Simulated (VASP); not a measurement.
# Mo (Im-3m) in VASP: single point with PBEsol

Aim: the single point of Mo with PBEsol.

Program: VASP 6.6.1. These are calculated values, not measurements. Logs are shortened: lines on timing, memory, paths and dates and some standing lists are left out, and cuts for length are marked.

## (1) The cell of the first run

Symmetry: Im-3m, No. 229, cubic system. The conventional cell has a = 3.129 Å, b = 3.129 Å, c = 3.129 Å, α = 90.00°, β = 90.00°, γ = 90.00°. Within 3.6 Å of Mo (site symmetry m-3m) lie 14 Mo at 2.71 to 3.13 Å.

## (2) Single point, PBEsol

INCAR

```
PREC = Accurate
ENCUT = 500
EDIFF = 1E-6
ISMEAR = 0
SIGMA = 0.1
LREAL = False
LASPH = True
NELM = 120
ALGO = Normal
ISIF = 2
LWAVE = False
LCHARG = True
GGA = PS
LELF = True
LVHAR = True
NBANDS = 13
GGA_COMPAT = False
```

KPOINTS

```
regular mesh
0
Gamma
  18 18 18
```

POSCAR

```
Mo
1.0
   -1.5647222830      1.5647222830      1.5647222830
    1.5647222830     -1.5647222830      1.5647222830
    1.5647222830      1.5647222830     -1.5647222830
Mo
1
Direct
    0.0000000000      0.0000000000      0.0000000000
```

Potentials or basis: VASP PAW PBE potentials, release 64 (Mo_sv).

Started as:

```
$ cat potpaw_PBE.64/Mo_sv/POTCAR > POTCAR
$ mpirun -np 1 vasp_std > vasp.out
```

OUTCAR:

```text
PREC = Accurate
   ENCUT = 500
   EDIFF = 1E-6
   ISMEAR = 0
   LREAL = False
   LASPH = True
   NELM = 120
   ISIF = 2
   GGA = PS

 ion  position               nearest neighbor table
   1  0.000  0.000  0.000-

  LATTYP: Found a body centered cubic cell.
 ALAT       =     3.1294445660

  Lattice vectors:

 A1 = (  -1.5647222830,   1.5647222830,   1.5647222830)
 A2 = (   1.5647222830,  -1.5647222830,   1.5647222830)
 A3 = (   1.5647222830,   1.5647222830,  -1.5647222830)

Analysis of symmetry for initial positions (statically):
=====================================================================
 Subroutine PRICEL returns:
 Original cell was already a primitive cell.

 Routine SETGRP: Setting up the symmetry group for a
 body centered cubic supercell.

 Subroutine GETGRP returns: Found 48 space group operations
 (whereof 48 operations were pure point group operations)
 out of a pool of 48 trial point group operations.

The static configuration has the point symmetry O_h .

Analysis of symmetry for dynamics (positions and initial velocities):
=====================================================================
 Subroutine PRICEL returns:
 Original cell was already a primitive cell.

 Routine SETGRP: Setting up the symmetry group for a
 body centered cubic supercell.

 Subroutine GETGRP returns: Found 48 space group operations
 (whereof 48 operations were pure point group operations)
 out of a pool of 48 trial point group operations.

The dynamic configuration has the point symmetry O_h .

 Subroutine INISYM returns: Found 48 space group operations
 (whereof 48 operations are pure point group operations),
 and found     1 'primitive' translations

----------------------------------------------------------------------------------------

                                     Primitive cell

  volume of cell :      15.3240

  direct lattice vectors                    reciprocal lattice vectors
    -1.564722283  1.564722283  1.564722283     0.000000000  0.319545523  0.319545523
     1.564722283 -1.564722283  1.564722283     0.319545523  0.000000000  0.319545523
     1.564722283  1.564722283 -1.564722283     0.319545523  0.319545523  0.000000000

  length of vectors
     2.710178494  2.710178494  2.710178494     0.451905612  0.451905612  0.451905612

  position of ions in fractional coordinates (direct lattice)
     0.000000000  0.000000000  0.000000000

  ion indices of the primitive-cell ions
   primitive index   ion index
                 1           1

----------------------------------------------------------------------------------------

 KPOINTS: regular mesh

Automatic generation of k-mesh.
 Grid dimensions read from file:
 generate k-points for:   18   18   18

 Generating k-lattice:

  Cartesian coordinates                     Fractional coordinates (reciprocal lattice)
     0.000000000  0.017752529  0.017752529     0.055555556  0.000000000  0.000000000
     0.017752529  0.000000000  0.017752529     0.000000000  0.055555556  0.000000000
     0.017752529  0.017752529  0.000000000     0.000000000  0.000000000  0.055555556

  Length of vectors
     0.025105867  0.025105867  0.025105867

  Shift w.r.t. Gamma in fractional coordinates (k-lattice)
     0.000000000  0.000000000  0.000000000

 Subroutine IBZKPT returns following result:
 ===========================================

 Found    195 irreducible k-points:

 Following reciprocal coordinates:
            Coordinates               Weight
  0.000000  0.000000  0.000000      1.000000
  0.055556  0.000000  0.000000     12.000000
  0.111111  0.000000  0.000000     12.000000
  0.166667  0.000000  0.000000     12.000000
  0.222222  0.000000  0.000000     12.000000
  0.277778  0.000000  0.000000     12.000000
[... 16 lines left out ...]
  0.333333  0.111111 -0.000000     48.000000
  0.388889  0.111111  0.000000     48.000000
 [... further k-points ...]
   k-points           NKPTS =    195   k-points in BZ     NKDIM =    195   number of bands    NBANDS=     13
   number of dos      NEDOS =    301   number of ions     NIONS =      1
   total plane-waves  NPLWV =   8000
   dimension x,y,z NGX =    20 NGY =   20 NGZ =   20
   dimension x,y,z NGXF=    40 NGYF=   40 NGZF=   40
   ions per type =               1
   NGX,Y,Z   is equivalent  to a cutoff of  12.27, 12.27, 12.27 a.u.
   NGXF,Y,Z  is equivalent  to a cutoff of  24.54, 24.54, 24.54 a.u.
 SYSTEM =  unknown system
   PREC   = accura    normal or accurate (medium, high low for compatibility)
   ISTART =      0    job   : 0-new  1-cont  2-samecut
   ICHARG =      2    charge: 1-file 2-atom 10-const
   ISPIN  =      1    spin polarized calculation?
   LNONCOLLINEAR =      F non collinear calculations
   LSORBIT =      F    spin-orbit coupling
   LASPH  =      T    aspherical Exc in radial PAW
   ENCUT  =  500.0 eV  36.75 Ry    6.06 a.u.   4.94  4.94  4.94*2*pi/ulx,y,z
   NELM   =    120;   NELMIN=  2; NELMDL= -5     # of ELM steps
   EDIFF  = 0.1E-05   stopping-criterion for ELM
   LREAL  =      F    real-space projection
   EDIFFG = 0.1E-04   stopping-criterion for IOM
   NSW    =      0    number of steps for IOM
   IBRION =     -1    ionic relax: 0-MD 1-quasi-New 2-CG
   NFREE  =      0    steps in history (QN), initial steepest desc. (CG)
   ISIF   =      2    stress and relaxation
   ISYM   =      2    0-nonsym 1-usesym 2-fastsym
   POTIM  = 0.5000    time-step for ionic-motion
   TEBEG  =    0.0;   TEEND  =   0.0 temperature during run
   PSTRESS=    0.0 pullay stress
   NELECT =      14.0000    total number of electrons
   NUPDOWN=      -1.0000    fix difference up-down
   EMIN   =  10.00;   EMAX   =-10.00  energy-range for DOS
   EFERMI =   0.00;   METHOD = LEGACY
   ISMEAR =     0;   SIGMA  =   0.10  broadening in eV -4-tet -1-fermi 0-gaus
   EFERMI_NEDOS =   21; number of points for ismear=-14 and -15
   IALGO  =     38    algorithm
   IMIX   =      4    mixing-type and parameters
     AMIX     =   0.40;   BMIX     =  1.00
     AMIX_MAG =   1.60;   BMIX_MAG =  1.00
  volume/ion in A,a.u.               =      15.32       103.41
  Fermi-wavevector in a.u.,A,eV,Ry     =   1.588523  3.001874 34.333025  2.523406
  Thomas-Fermi vector in A             =   2.687514
   LORBIT       =      0    0 simple, 1 ext, 2 COOP (PROOUT), +10 PAW based schemes
   GGA     = PS    functional components
   LHFCALC =     F    Hartree Fock is set to
   AEXX    =    0.0000 exact exchange contribution
   IVDW    =     0    specifies the selected vdW correction
   LEPSILON=     F    determine dielectric tensor
   LRPA    =     F    only Hartree local field effects (RPA)
 non-spin polarized calculation
 Gauss-broadening in eV      SIGMA  =   0.10
  energy-cutoff  :      500.00
  volume of cell :       15.32
 maximum number of plane-waves:       402
   NGX =  9   NGY =  9   NGZ =  9

 number of electron      13.9999998 magnetization

 Free energy of the ion-electron system (eV)
  ---------------------------------------------------
  ext. energy  EPLUGINS =         0.00000000
  ---------------------------------------------------
  free energy    TOTEN  =       -11.77797451 eV

  energy without entropy =      -11.77566004  energy(sigma->0) =      -11.77681727

 E-fermi :  12.8065     XC(G=0): -13.6413

 val. band max:       12.8051700707   @ k =  -0.3889   0.4444   0.2778
 cond. band min:      12.8108148012   @ k =   0.3889   0.1111   0.0000
 fundamental gap:      0.0056447305
 Fermi energy:        12.8065460308

 k-point     1 :       0.0000    0.0000    0.0000
  band No.  band energies     occupation
      1     -48.4096      2.00000
      2     -21.6491      2.00000
      3     -21.6491      2.00000
      4     -21.6491      2.00000
      5       5.4369      2.00000
      6      11.3817      2.00000
      7      11.3817      2.00000
      8      11.3817      2.00000
      9      14.4709      0.00000
     10      14.4709      0.00000
     11      27.6242      0.00000
     12      27.6242      0.00000
     13      27.6242      0.00000

 k-point     2 :       0.0556    0.0000    0.0000
  band No.  band energies     occupation
      1     -48.4011      2.00000
      2     -21.6978      2.00000
      3     -21.6640      2.00000
      4     -21.6495      2.00000
      5       5.5777      2.00000
      6      11.3012      2.00000
      7      11.3687      2.00000
      8      11.5140      2.00000
      9      14.3496      0.00000
     10      14.4726      0.00000
     11      27.7327      0.00000
     12      27.8616      0.00000
     13      27.9138      0.00000

 k-point     3 :       0.1111    0.0000    0.0000
  band No.  band energies     occupation
      1     -48.3765      2.00000
      2     -21.8367      2.00000
      3     -21.7068      2.00000
      4     -21.6506      2.00000
      5       5.9788      2.00000
      6      11.0777      2.00000
      7      11.3113      2.00000
      8      11.9055      2.00000
      9      14.0838      0.00000
     10      14.4834      0.00000
     11      27.9952      0.00000
     12      28.5535      0.00000
     13      28.6387      0.00000
[... 305 lines left out ...]
 k-point    23 :       0.3333    0.1111   -0.0000
  band No.  band energies     occupation
      1     -48.1446      2.00000
      2     -22.9538      2.00000
      3     -22.1187      2.00000
      4     -21.7255      2.00000
      5       7.8865      2.00000
      6       9.5741      2.00000
      7      12.1654      2.00000
      8      14.2628      0.00000
      9      15.2997      0.00000
     10      17.4496      0.00000
     11      25.6288      0.00000
     12      26.4129      0.00000
     13      30.9508      0.00000

 k-point    24 :       0.3889    0.1111    0.0000
  band No.  band energies     occupation
      1     -48.1205      2.00000
      2     -23.0579      2.00000
      3     -22.1684      2.00000
      4     -21.7277      2.00000
      5       7.7407      2.00000
      6       9.4439      2.00000
      7      12.8108      0.95186
      8      14.3871      0.00000
      9      15.5650      0.00000
     10      18.3524      0.00000
     11      24.7500      0.00000
     12      25.6532      0.00000
     13      30.0105      0.00000

 [... further k-points ...]

------------------------ aborting loop because EDIFF is reached ----------------------------------------

  FORCE on cell =-STRESS in cart. coord.  units (eV):
  Direction    XX          YY          ZZ          XY          YZ          ZX
  --------------------------------------------------------------------------------------
  -------------------------------------------------------------------------------------
  Total        0.0521197      0.0521197      0.0521197     -0.0000000      0.0000000      0.0000000
  in kB        5.4492978      5.4492978      5.4492978     -0.0000000      0.0000000      0.0000000
  external PRESSURE =       5.4492978 kB  Pullay stress =       0.0000000 kB

 VOLUME and BASIS-vectors are now :
 -----------------------------------------------------------------------------
  energy-cutoff  :      500.00
  volume of cell :       15.32
      direct lattice vectors                 reciprocal lattice vectors
    -1.564722283  1.564722283  1.564722283     0.000000000  0.319545523  0.319545523
     1.564722283 -1.564722283  1.564722283     0.319545523  0.000000000  0.319545523
     1.564722283  1.564722283 -1.564722283     0.319545523  0.319545523  0.000000000

 POSITION                                       TOTAL-FORCE (eV/Angst)
 -----------------------------------------------------------------------------------
      0.00000      0.00000      0.00000        -0.000000     -0.000000      0.000000
 -----------------------------------------------------------------------------------
    total drift:                                0.000000     -0.000000      0.000000

  FREE ENERGIE OF THE ION-ELECTRON SYSTEM (eV)
  ---------------------------------------------------
  free  energy   TOTEN  =       -11.7779745086 eV

  energy  without entropy=      -11.7756600406  energy(sigma->0) =      -11.77681727
```

Wall time 39 s (1 thread of Intel Xeon (Emerald Rapids), shared host); peak memory 0.15 GiB.

What came out:

```
Free energy            : -11.7780 eV
Pressure               : 0.5 GPa
Band gap on the k mesh : zero (bands 7 and 8 overlap by 5.53 eV)
```

Caveat: the PAW data sets were made with another functional, which shifts forces and pressure a little.
